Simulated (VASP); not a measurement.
Tl: electric field gradients with PBE

The system is Tl.

```
Tl
1.0
     3.25143    0.00000    0.00000
     0.00000    3.25143    0.00000
     0.00000    0.00000    3.25143
Tl
1
Direct
  0.00000 0.00000 0.00000
```

This isn't the form of Tl at room conditions, which is hcp.

```
Program                : VASP 6.6.1
Task                   : electric field gradients
Functional             : PBE
Potentials or basis    : VASP PAW PBE potentials, release 64 (Tl_d)
Cutoff                 : 400 eV
k mesh                 : 13 × 13 × 13
Occupations            : fermi-dirac, width 0.08 eV
Spin                   : non-collinear spin, zero start, spin-orbit coupling
Starting moments       : [[0.0, 0.0, 0.0]] μB
Dipole correction      : no
Further INCAR settings : ALGO = Normal; EDIFF = 1e-08; NBANDS = 24
```

```yaml
Pressure: -0.3 GPa
Net_moment: 0.00 μB per cell
Largest_electric_field_gradient_by_atom: under 0.05 V/Å² on every atom
Valence_electrons_inside_the_program's_atomic_spheres: Tl 11.20
```

Moments on the atoms (μB; x, y, z):
```
Tl  0.00 0.00 0.00
```

It took 63 s on 1 thread of Intel Xeon 8481C (shared host), peak memory 0.23 GiB.
